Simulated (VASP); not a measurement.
# NaF (P6_3/mmc) in VASP: notebook, part 2 of 2

VASP 6.6.1.

## 3. Single point, PBE

The input, INCAR:

```
SYSTEM = NaF
ALGO = Normal ; EDIFF = 1E-6
ENCUT = 520 ; GGA = PE
ISIF = 2 ; ISMEAR = 0
LASPH = .TRUE. ; LCHARG = .FALSE.
LREAL = Auto ; LWAVE = .FALSE.
NBANDS = 70 ; NELM = 100
PREC = Accurate ; SIGMA = 0.02
```

The input, KPOINTS:

```
k-points
0
G
  9 9 2
  0 0 0
```

The input, POSCAR:

```
NaF
1.0
    3.2839387985      0.0000000000      0.0000000000
   -1.6419693993      2.8439744240      0.0000000000
    0.0000000000      0.0000000000     22.4210520414
Na F
8 8
Direct
    0.0000000000      0.0000000000      0.0000000000
    0.3333333333      0.6666666667      0.1250000000
    0.6666666667      0.3333333333      0.2500000000
    0.3333333333      0.6666666667      0.3750000000
    0.0000000000      0.0000000000      0.5000000000
    0.3333333333      0.6666666667      0.6250000000
    0.6666666667      0.3333333333      0.7500000000
    0.3333333333      0.6666666667      0.8750000000
    0.6666666667      0.3333333333      0.0639099419
    0.0000000000      0.0000000000      0.1860900581
    0.0000000000      0.0000000000      0.3139099419
    0.6666666667      0.3333333333      0.4360900581
    0.6666666667      0.3333333333      0.5639099419
    0.0000000000      0.0000000000      0.6860900581
    0.0000000000      0.0000000000      0.8139099419
    0.6666666667      0.3333333333      0.9360900581
```

Potentials or basis: VASP PAW PBE potentials, release 64 (Na_pv, F).

The run is started by

```
$ cat potpaw_PBE.64/Na_pv/POTCAR potpaw_PBE.64/F/POTCAR > POTCAR
$ mpirun -np 1 vasp_std > vasp.out
```

OUTCAR:

```text
SYSTEM = NaF
   EDIFF = 1E-6
   ENCUT = 520
   GGA = PE
   ISIF = 2
   ISMEAR = 0
   LASPH = .TRUE.
   LREAL = Auto
   NELM = 100
   PREC = Accurate

 ion  position               nearest neighbor table
   1  0.000  0.000  0.000-
   2  0.333  0.667  0.125-   9 2.34   9 2.34  10 2.34  10 2.34  10 2.34   9 2.34
   3  0.667  0.333  0.250-
   4  0.333  0.667  0.375-  12 2.34  12 2.34  11 2.34  11 2.34  11 2.34  12 2.34
   5  0.000  0.000  0.500-
   6  0.333  0.667  0.625-  13 2.34  13 2.34  14 2.34  14 2.34  14 2.34  13 2.34
   7  0.667  0.333  0.750-
   8  0.333  0.667  0.875-  16 2.34  16 2.34  15 2.34  15 2.34  15 2.34  16 2.34
   9  0.667  0.333  0.064-   2 2.34   2 2.34   2 2.34
  10  0.000  0.000  0.186-   2 2.34   2 2.34   2 2.34
  11  0.000  0.000  0.314-   4 2.34   4 2.34   4 2.34
  12  0.667  0.333  0.436-   4 2.34   4 2.34   4 2.34
  13  0.667  0.333  0.564-   6 2.34   6 2.34   6 2.34
  14  0.000  0.000  0.686-   6 2.34   6 2.34   6 2.34
  15  0.000  0.000  0.814-   8 2.34   8 2.34   8 2.34
  16  0.667  0.333  0.936-   8 2.34   8 2.34   8 2.34
[... 7 lines left out ...]
 A1 = (   3.2839387985,   0.0000000000,   0.0000000000)
 A2 = (  -1.6419693993,   2.8439744240,   0.0000000000)
 A3 = (   0.0000000000,   0.0000000000,  22.4210520414)

Analysis of symmetry for initial positions (statically):
=====================================================================
 Subroutine PRICEL returns following result:

  LATTYP: Found a hexagonal cell.
 ALAT       =     3.2839387985
 C/A-ratio  =     3.4137438937

  Lattice vectors:

 A1 = (   3.2839387985,   0.0000000000,   0.0000000000)
 A2 = (  -1.6419693993,   2.8439744240,   0.0000000000)
 A3 = (   0.0000000000,   0.0000000000,  11.2105260207)

   2 primitive cells build up your supercell.

 Routine SETGRP: Setting up the symmetry group for a
 hexagonal supercell.

 Subroutine GETGRP returns: Found 24 space group operations
 (whereof 12 operations were pure point group operations)
 out of a pool of 24 trial point group operations.

The static configuration has the point symmetry D_3h.
 The point group associated with its full space group is D_6h.

Analysis of symmetry for dynamics (positions and initial velocities):
=====================================================================
 Subroutine PRICEL returns following result:

  LATTYP: Found a hexagonal cell.
 ALAT       =     3.2839387985
 C/A-ratio  =     3.4137438937

  Lattice vectors:

 A1 = (   3.2839387985,   0.0000000000,   0.0000000000)
 A2 = (  -1.6419693993,   2.8439744240,   0.0000000000)
 A3 = (   0.0000000000,   0.0000000000,  11.2105260207)

   2 primitive cells build up your supercell.

 Routine SETGRP: Setting up the symmetry group for a
 hexagonal supercell.

 Subroutine GETGRP returns: Found 24 space group operations
 (whereof 12 operations were pure point group operations)
 out of a pool of 24 trial point group operations.

The dynamic configuration has the point symmetry D_3h.
 The point group associated with its full space group is D_6h.

 Subroutine INISYM returns: Found 24 space group operations
 (whereof 12 operations are pure point group operations),
 and found     2 'primitive' translations

----------------------------------------------------------------------------------------

[... 64 lines left out ...]
  0.333333  0.000000  0.000000      6.000000
  0.444444  0.000000  0.000000      6.000000
  0.111111  0.111111  0.000000      6.000000
[... 16 lines left out ...]
  0.333333  0.222222  0.500000     12.000000
  0.333333  0.333333  0.500000      2.000000
   k-points           NKPTS =     24   k-points in BZ     NKDIM =     24   number of bands    NBANDS=     70
   number of dos      NEDOS =    301   number of ions     NIONS =     16
   total plane-waves  NPLWV =  96768
   dimension x,y,z NGX =    24 NGY =   24 NGZ =  168
   dimension x,y,z NGXF=    48 NGYF=   48 NGZF=  336
   ions per type =               8   8
   NGX,Y,Z   is equivalent  to a cutoff of  12.15, 12.15, 12.46 a.u.
   NGXF,Y,Z  is equivalent  to a cutoff of  24.30, 24.30, 24.91 a.u.
 SYSTEM =  NaF
   PREC   = accura    normal or accurate (medium, high low for compatibility)
   ISTART =      0    job   : 0-new  1-cont  2-samecut
   ICHARG =      2    charge: 1-file 2-atom 10-const
   ISPIN  =      1    spin polarized calculation?
   LNONCOLLINEAR =      F non collinear calculations
   LSORBIT =      F    spin-orbit coupling
   LASPH  =      T    aspherical Exc in radial PAW
   ENCUT  =  520.0 eV  38.22 Ry    6.18 a.u.   6.11  6.11 41.69*2*pi/ulx,y,z
   NELM   =    100;   NELMIN=  2; NELMDL= -5     # of ELM steps
   EDIFF  = 0.1E-05   stopping-criterion for ELM
   LREAL  =      T    real-space projection
   EDIFFG = 0.1E-04   stopping-criterion for IOM
   NSW    =      0    number of steps for IOM
   IBRION =     -1    ionic relax: 0-MD 1-quasi-New 2-CG
   NFREE  =      0    steps in history (QN), initial steepest desc. (CG)
   ISIF   =      2    stress and relaxation
   ISYM   =      2    0-nonsym 1-usesym 2-fastsym
   POTIM  = 0.5000    time-step for ionic-motion
   TEBEG  =    0.0;   TEEND  =   0.0 temperature during run
   PSTRESS=    0.0 pullay stress
   NELECT =     112.0000    total number of electrons
   NUPDOWN=      -1.0000    fix difference up-down
   EMIN   =  10.00;   EMAX   =-10.00  energy-range for DOS
   EFERMI =   0.00;   METHOD = LEGACY
   ISMEAR =     0;   SIGMA  =   0.02  broadening in eV -4-tet -1-fermi 0-gaus
   EFERMI_NEDOS =   21; number of points for ismear=-14 and -15
   IALGO  =     38    algorithm
   IMIX   =      4    mixing-type and parameters
     AMIX     =   0.40;   BMIX     =  1.00
     AMIX_MAG =   1.60;   BMIX_MAG =  1.00
  volume/ion in A,a.u.               =      13.09        88.32
  Fermi-wavevector in a.u.,A,eV,Ry     =   1.328889  2.511235 24.027141  1.765945
  Thomas-Fermi vector in A             =   2.458092
   LORBIT       =      0    0 simple, 1 ext, 2 COOP (PROOUT), +10 PAW based schemes
   GGA     = PE    functional components
   LHFCALC =     F    Hartree Fock is set to
   AEXX    =    0.0000 exact exchange contribution
   IVDW    =     0    specifies the selected vdW correction
   LEPSILON=     F    determine dielectric tensor
   LRPA    =     F    only Hartree local field effects (RPA)
 non-spin polarized calculation
 Gauss-broadening in eV      SIGMA  =   0.02
  energy-cutoff  :      520.00
  volume of cell :      209.40
 maximum number of plane-waves:      5700
   NGX = 13   NGY = 13   NGZ = 83

 number of electron     111.9999941 magnetization

 Free energy of the ion-electron system (eV)
  ---------------------------------------------------
  ext. energy  EPLUGINS =         0.00000000
  ---------------------------------------------------
  free energy    TOTEN  =       -68.09508301 eV

  energy without entropy =      -68.09508301  energy(sigma->0) =      -68.09508301

 E-fermi :  -1.9640     XC(G=0):  -8.9024

 val. band max:       -2.1102984911   @ k =   0.1111   0.0000   0.0000
 cond. band min:       3.6727675292   @ k =   0.0000   0.0000   0.0000
 fundamental gap:      5.7830660203
 Fermi energy:        -1.9639674550

 k-point     1 :       0.0000    0.0000    0.0000
  band No.  band energies     occupation
      1     -22.0747      2.00000
      2     -22.0319      2.00000
      3     -22.0319      2.00000
      4     -21.9541      2.00000
      5     -21.7947      2.00000
      6     -21.6389      2.00000
[... 1693 lines left out ...]
     67      10.4009      0.00000
     68      10.4009      0.00000
 [bands above 68 left out]

------------------------ aborting loop because EDIFF is reached ----------------------------------------

  FORCE on cell =-STRESS in cart. coord.  units (eV):
  Direction    XX          YY          ZZ          XY          YZ          ZX
  --------------------------------------------------------------------------------------
  -------------------------------------------------------------------------------------
  Total       -0.1768742     -0.1768742     -0.1351801      0.0000000      0.0000000      0.0000000
  in kB       -1.3533133     -1.3533133     -1.0343005      0.0000000      0.0000000      0.0000000
  external PRESSURE =      -1.2469757 kB  Pullay stress =       0.0000000 kB

 VOLUME and BASIS-vectors are now :
 -----------------------------------------------------------------------------
  energy-cutoff  :      520.00
  volume of cell :      209.40
      direct lattice vectors                 reciprocal lattice vectors
     3.283938798  0.000000000  0.000000000     0.304512374  0.175810301  0.000000000
    -1.641969399  2.843974424  0.000000000     0.000000000  0.351620602  0.000000000
     0.000000000  0.000000000 22.421052041     0.000000000  0.000000000  0.044600940

 POSITION                                       TOTAL-FORCE (eV/Angst)
 -----------------------------------------------------------------------------------
      0.00000      0.00000      0.00000        -0.000000     -0.000000     -0.000000
     -0.00000      1.89598      2.80263         0.000000     -0.000000     -0.000000
      1.64197      0.94799      5.60526         0.000000      0.000000      0.000000
     -0.00000      1.89598      8.40789         0.000000     -0.000000      0.000000
      0.00000      0.00000     11.21053        -0.000000     -0.000000     -0.000000
     -0.00000      1.89598     14.01316         0.000000     -0.000000     -0.000000
[... 8 lines left out ...]
      0.00000      0.00000     18.24872         0.000000      0.000000      0.002523
      1.64197      0.94799     20.98812        -0.000000     -0.000000     -0.002523
 -----------------------------------------------------------------------------------
    total drift:                               -0.000001      0.000001      0.000000

  FREE ENERGIE OF THE ION-ELECTRON SYSTEM (eV)
  ---------------------------------------------------
  free  energy   TOTEN  =       -68.0950830093 eV

  energy  without entropy=      -68.0950830093  energy(sigma->0) =      -68.09508301
```

Wall time 3.1 min (1 thread of Intel Xeon 6975P-C (Granite Rapids), shared host); peak memory 0.41 GiB.

What came out:

```yaml
Free_energy: -68.0951 eV
Pressure: -0.1 GPa
Band_gap_on_the_k_mesh: 5.78 eV
```

Forces in eV/Å, atoms in the order of the input:
```
Na   0.000  0.000  0.000
Na   0.000  0.000  0.000
Na   0.000  0.000  0.000
Na   0.000  0.000  0.000
Na   0.000  0.000  0.000
Na   0.000  0.000  0.000
Na   0.000  0.000  0.000
Na   0.000  0.000  0.000
F    0.000  0.000  0.003
F    0.000  0.000 -0.003
F    0.000  0.000  0.003
F    0.000  0.000 -0.003
F    0.000  0.000  0.003
F    0.000  0.000 -0.003
F    0.000  0.000  0.003
F    0.000  0.000 -0.003
```
